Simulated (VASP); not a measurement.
Write the native input for VASP 6.6.1 that does the following.

* Task: single point
* Functional: PBE
* Dispersion: D3(BJ)
* Potentials or basis: VASP PAW PBE potentials, release 64 (Hf_pv, C)
* Cutoff: 600 eV
* k mesh: 11 × 11 × 11
* Occupations: fermi-dirac, width 0.1 eV
* Spin: no spin polarisation
* Dipole correction: no
* Further INCAR settings: ALGO = Normal; EDIFF = 1e-06; NBANDS = 14

The structure of HfC lies in POSCAR:

```
HfC
1.0
    0.0000000000      2.3250000000      2.3250000000
    2.3250000000      0.0000000000      2.3250000000
    2.3250000000      2.3250000000      0.0000000000
Hf C
1 1
Direct
    0.5000000000      0.5000000000      0.5000000000
    0.0000000000      0.0000000000      0.0000000000
```

These files were run (other wordings do the same):

INCAR

```
ALGO = Normal
EDIFF = 1E-6
ENCUT = 600
GGA = PE
GGA_COMPAT = False
ISIF = 2
ISMEAR = -1
IVDW = 12
LASPH = True
LCHARG = False
LREAL = False
LWAVE = False
NBANDS = 14
NELM = 120
PREC = Accurate
SIGMA = 0.1
```

KPOINTS

```
k-points
0
Gamma
  11 11 11
```

Potentials or basis: VASP PAW PBE potentials, release 64 (Hf_pv, C).

The run is started by

```sh
$ cat potpaw_PBE.64/Hf_pv/POTCAR potpaw_PBE.64/C/POTCAR > POTCAR
$ mpirun -np 1 vasp_std > vasp.out
```

Results of the run:

```
Pressure                   : -5.3 GPa
Band gap on the k mesh     : zero (bands 7 and 8 overlap by 1.43 eV)
Dispersion energy per atom : -0.358 eV
```

Caveat: three body term missing; the cell stands under tension; spin-orbit coupling is left out, which moves the levels of the heavy elements.

Run time: 19 s on 1 thread of Intel(R) Xeon(R) Processor (Emerald Rapids) (shared host), peak memory 0.18 GiB.
